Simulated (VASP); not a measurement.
# Hf4Si3O16 (a cell with a defect) (vacancy hop of Si) in VASP: notebook, part 2 of 2

VASP 6.6.1.

### 3 Single point, PBE

Contents of INCAR:

```
PREC = Accurate
ENCUT = 520
EDIFF = 1E-6
ISMEAR = -1
SIGMA = 0.01
LREAL = F
LASPH = T
NELM = 120
ALGO = Normal
ISIF = 2
LWAVE = F
LCHARG = F
GGA = PE
NBANDS = 91
GGA_COMPAT = F
```

Contents of KPOINTS:

```
Automatic mesh
0
Gamma
  1 1 1
```

Contents of POSCAR:

```
Hf4Si3O16
1.0
    6.6453439200      0.0000000000      0.0000000000
    0.0000000000      6.6453439200      0.0000000000
    0.0000000000      0.0000000000      6.0143162900
Hf Si O
4 3 16
Direct
    0.0001049855      0.0001418291      0.0005342827
    0.5001442040      0.5000416418      0.5007832511
    0.0001403278      0.5001473219      0.2506554432
    0.5000971042      0.0000191170      0.7506554668
   -0.4998599920      0.5000158647      0.9970625821
    0.5001058915      0.0000373375      0.2506560048
    0.0001007398      0.0001504238      0.5042523860
    0.0001735834      0.8154628534      0.3286893223
    0.5001598535      0.3100669809      0.8266259027
    0.1890204692      0.5000533599      0.5629262554
    0.6883210617     -0.0000093031      0.0786506921
    0.3119219299     -0.0000205465      0.0786019092
    0.8112740646      0.5000626360      0.5629365358
    0.0001032262      0.1847640289      0.3285884425
    0.5001451202      0.6899240166      0.8265489798
    0.3154743916      0.5000818208      0.1726522643
    0.8101567596      0.0001736426      0.6747026706
    0.0000662931      0.6890385283      0.9383946982
    0.5000616189      0.1882615321      0.4226497773
    0.0001235162      0.3112880224      0.9383576652
    0.5001052290      0.8118624544      0.4227249322
    0.1900159119      0.0001836374      0.6747474707
    0.6847752592      0.5000619728      0.1726968490
```

Potentials or basis: VASP PAW PBE potentials, release 64 (Hf_pv, Si, O).

The run is started by

```console
cat potpaw_PBE.64/Hf_pv/POTCAR potpaw_PBE.64/Si/POTCAR potpaw_PBE.64/O/POTCAR > POTCAR
mpirun -np 1 vasp_gam > vasp.out
```

OUTCAR:

```text
PREC = Accurate
   ENCUT = 520
   EDIFF = 1E-6
   ISMEAR = -1
   LREAL = F
   LASPH = T
   NELM = 120
   ISIF = 2
   GGA = PE

 ion  position               nearest neighbor table
   1  0.000  0.000  0.001-  18 2.10  20 2.10  11 2.12  12 2.12  14 2.32   8 2.32  22 2.33  17 2.33
                             7 2.98   7 3.03   4 3.65   4 3.65   3 3.65   3 3.65
   2  0.500  0.500  0.501-  10 2.10  13 2.10  19 2.12  21 2.12  23 2.32  16 2.32  15 2.33   9 2.33
                             5 2.98   5 3.03   4 3.65   4 3.65   3 3.65   3 3.65
[... 329 lines left out ...]
  Total       -8.0457320     -8.0394747      3.8960671     -0.0001973      0.0004062     -0.0018290
  in kB      -48.5349914    -48.4972452     23.5025954     -0.0011901      0.0024506     -0.0110334
  external PRESSURE =     -24.5098804 kB  Pullay stress =       0.0000000 kB

 VOLUME and BASIS-vectors are now :
 -----------------------------------------------------------------------------
  energy-cutoff  :      520.00
  volume of cell :      265.60
      direct lattice vectors                 reciprocal lattice vectors
     6.645343920  0.000000000  0.000000000     0.150481301  0.000000000  0.000000000
     0.000000000  6.645343920  0.000000000     0.000000000  0.150481301  0.000000000
     0.000000000  0.000000000  6.014316290     0.000000000  0.000000000  0.166269939

 POSITION                                       TOTAL-FORCE (eV/Angst)
 -----------------------------------------------------------------------------------
      0.00070      0.00094      0.00321         0.000050      0.001971      0.059974
      3.32363      3.32295      3.01187        -0.001069      0.000001     -0.060198
      0.00093      3.32365      1.50752         0.000007     -0.001387      0.000387
      3.32332      0.00013      4.51468         0.000126     -0.000132      0.000057
      3.32360      3.32278      5.99665         0.000066      0.001953     -0.024779
      3.32338      0.00025      1.50752        -0.000465     -0.001037      0.000110
[... 15 lines left out ...]
      1.26272      0.00122      4.05814         0.154027     -0.000925      0.113257
      4.55057      3.32308      1.03865         0.144135     -0.000349      0.110177
 -----------------------------------------------------------------------------------
    total drift:                                0.000368      0.000363     -0.000048

  FREE ENERGIE OF THE ION-ELECTRON SYSTEM (eV)
  ---------------------------------------------------
  free  energy   TOTEN  =      -193.8536408147 eV

  energy  without entropy=     -193.8153689348  energy(sigma->0) =     -193.83450487
```

Run time: 93 s. Hardware: 1 thread of AMD EPYC 7R43 (Zen 3), shared host; peak memory 0.29 GiB.

Results:

```
Free energy            : -193.8536 eV
Pressure               : -2.5 GPa
Largest force          : 0.191 eV/Å
Band gap on the k mesh : 0.01 eV
```

Forces in eV/Å, atoms in the order of the input:
```
Hf   0.000  0.002  0.060
Hf  -0.001  0.000 -0.060
Hf   0.000 -0.001  0.000
Hf   0.000  0.000  0.000
Si   0.000  0.002 -0.025
Si   0.000 -0.001  0.000
Si   0.000  0.000  0.025
O   -0.001 -0.144 -0.110
O    0.000 -0.153 -0.114
O    0.042  0.000 -0.074
O    0.137  0.001 -0.113
O   -0.137  0.001 -0.112
O   -0.042  0.001 -0.074
O    0.000  0.144 -0.111
O    0.000  0.154 -0.113
O   -0.144  0.000  0.110
O   -0.153 -0.001  0.113
O    0.001  0.040  0.073
O    0.001  0.137  0.112
O    0.000 -0.043  0.075
O    0.000 -0.137  0.113
O    0.154 -0.001  0.113
O    0.144  0.000  0.110
```

Stress tensor (GPa, compression positive):
```
-4.85  0.00  0.00
 0.00 -4.85  0.00
 0.00  0.00  2.35
```

Caveat: the k points lie up to 1.04 Å⁻¹ apart; spin-orbit coupling is left out, which moves the levels of the heavy elements.

### 4 Single point, PBE

Contents of INCAR:

```
  PREC = Accurate
  ENCUT = 520
  EDIFF = 1E-6
  ISMEAR = -1
  SIGMA = 0.01
  LREAL = F
  LASPH = T
  NELM = 120
  ALGO = Normal
  ISIF = 2
  LWAVE = F
  LCHARG = F
  GGA = PE
  NBANDS = 91
  GGA_COMPAT = F
```

Contents of KPOINTS:

```
regular mesh
0
Gamma
  1 1 1
```

Contents of POSCAR:

```
Hf4Si3O16
1.0
    6.6453439200      0.0000000000      0.0000000000
    0.0000000000      6.6453439200      0.0000000000
    0.0000000000      0.0000000000      6.0143162900
Hf Si O
4 3 16
Direct
    0.0006257013      0.0002467893     -0.0000390734
    0.5005719854      0.5002525136      0.5000104509
    0.0005646058      0.5002415285      0.2497667112
    0.5006062952      0.0002546144      0.7501399631
    0.0005835665      0.5002203106      0.7535406822
    0.5005802619      0.0002713178      0.2463688188
    0.0006156190      0.0002681577      0.4999660568
    0.0006416523      0.8119831065      0.3279815867
    0.5006488814      0.3113468656      0.8126795739
    0.1852400741      0.5002650036      0.5778592000
    0.6906057919      0.0002500999      0.0760515374
    0.3106004783      0.0002624394      0.0759896849
    0.8159868120      0.5002082721      0.5777650912
    0.0006284099      0.1885291439      0.3279679526
    0.5006944772      0.6891670401      0.8125640163
    0.3116926716      0.5001965346      0.1873300215
    0.8123292135      0.0002342994      0.6719360614
    0.0005531693      0.6902229674      0.9239006950
    0.5006154745      0.1848867440      0.4221096593
    0.0005358639      0.3102302943      0.9239043529
    0.5004967448      0.8156443166      0.4221000156
    0.1888663725      0.0002722207      0.6719834483
    0.6894395618      0.5002782459      0.1873561259
```

Potentials or basis: VASP PAW PBE potentials, release 64 (Hf_pv, Si, O).

The run is started by

```console
cat potpaw_PBE.64/Hf_pv/POTCAR potpaw_PBE.64/Si/POTCAR potpaw_PBE.64/O/POTCAR > POTCAR
mpirun -np 1 vasp_gam > vasp.out
```

OUTCAR:

```text
PREC = Accurate
   ENCUT = 520
   EDIFF = 1E-6
   ISMEAR = -1
   LREAL = F
   LASPH = T
   NELM = 120
   ISIF = 2
   GGA = PE

 ion  position               nearest neighbor table
   1  0.001  0.000  1.000-  12 2.11  20 2.11  18 2.11  11 2.11  22 2.34  14 2.34   8 2.34  17 2.34
                             7 3.01   7 3.01   4 3.65   3 3.65   3 3.65   4 3.65
   2  0.501  0.500  0.500-  10 2.15  19 2.15  13 2.15  21 2.15  15 2.26  23 2.26  16 2.26   9 2.26
                             4 3.65   4 3.65   3 3.65   3 3.65
[... 329 lines left out ...]
  Total       -8.0457850     -8.2026095      3.7959068     -0.0020058     -0.0011178     -0.0030093
  in kB      -48.5353109    -49.4813377     22.8983893     -0.0120999     -0.0067432     -0.0181534
  external PRESSURE =     -25.0394198 kB  Pullay stress =       0.0000000 kB

 VOLUME and BASIS-vectors are now :
 -----------------------------------------------------------------------------
  energy-cutoff  :      520.00
  volume of cell :      265.60
      direct lattice vectors                 reciprocal lattice vectors
     6.645343920  0.000000000  0.000000000     0.150481301  0.000000000  0.000000000
     0.000000000  6.645343920  0.000000000     0.000000000  0.150481301  0.000000000
     0.000000000  0.000000000  6.014316290     0.000000000  0.000000000  0.166269939

 POSITION                                       TOTAL-FORCE (eV/Angst)
 -----------------------------------------------------------------------------------
      0.00416      0.00164      6.01408        -0.003263     -0.001503     -0.000016
      3.32647      3.32435      3.00722         0.000893      0.000600      0.007687
      0.00375      3.32428      1.50218         0.002297      0.001327      0.061161
      3.32670      0.00169      4.51158         0.001439      0.000308     -0.063023
      0.00388      3.32414      4.53203        -0.000874      0.001738      0.010560
      3.32653      0.00180      1.48174         0.001793     -0.000731     -0.008480
[... 15 lines left out ...]
      1.25508      0.00181      4.04152         0.124290      0.000451      0.110620
      4.58156      3.32452      1.12682         0.036359      0.000476      0.081296
 -----------------------------------------------------------------------------------
    total drift:                                0.001256      0.000779      0.000472

  FREE ENERGIE OF THE ION-ELECTRON SYSTEM (eV)
  ---------------------------------------------------
  free  energy   TOTEN  =      -193.8532323170 eV

  energy  without entropy=     -193.8150859062  energy(sigma->0) =     -193.83415911
```

Run time: 80 s. Hardware: 1 thread of AMD EPYC 7R43 (Zen 3), shared host; peak memory 0.3 GiB.

Results:

| Item | Value |
| --- | --- |
| Free energy | -193.8532 eV |
| Pressure | -2.5 GPa |
| Largest force | 0.188 eV/Å |
| Band gap on the k mesh | 0.01 eV |

Forces on the atoms (eV/Å):
```
Hf  -0.003 -0.002  0.000
Hf   0.001  0.001  0.008
Hf   0.002  0.001  0.061
Hf   0.001  0.000 -0.063
Si  -0.001  0.002  0.011
Si   0.002 -0.001 -0.008
Si  -0.001 -0.003  0.000
O    0.000 -0.125 -0.112
O   -0.001 -0.046 -0.086
O    0.147 -0.001 -0.102
O    0.148  0.000 -0.116
O   -0.147  0.000 -0.114
O   -0.147  0.000 -0.103
O    0.000  0.124 -0.111
O   -0.001  0.046 -0.084
O   -0.038  0.001  0.083
O   -0.124  0.001  0.110
O    0.000  0.148  0.116
O    0.000  0.147  0.102
O    0.001 -0.147  0.115
O    0.001 -0.149  0.102
O    0.124  0.000  0.111
O    0.036  0.000  0.081
```

Levels at points of the mesh, in eV from the valence-band top:
```tsv
k point	band 72	band 73	band 74	band 75	band 76	band 77
(0.00, 0.00, 0.00)	-0.33	-0.03	0.00	0.01	0.02	5.42
```

Caveat: the k points lie up to 1.04 Å⁻¹ apart; spin-orbit coupling is left out, which moves the levels of the heavy elements.
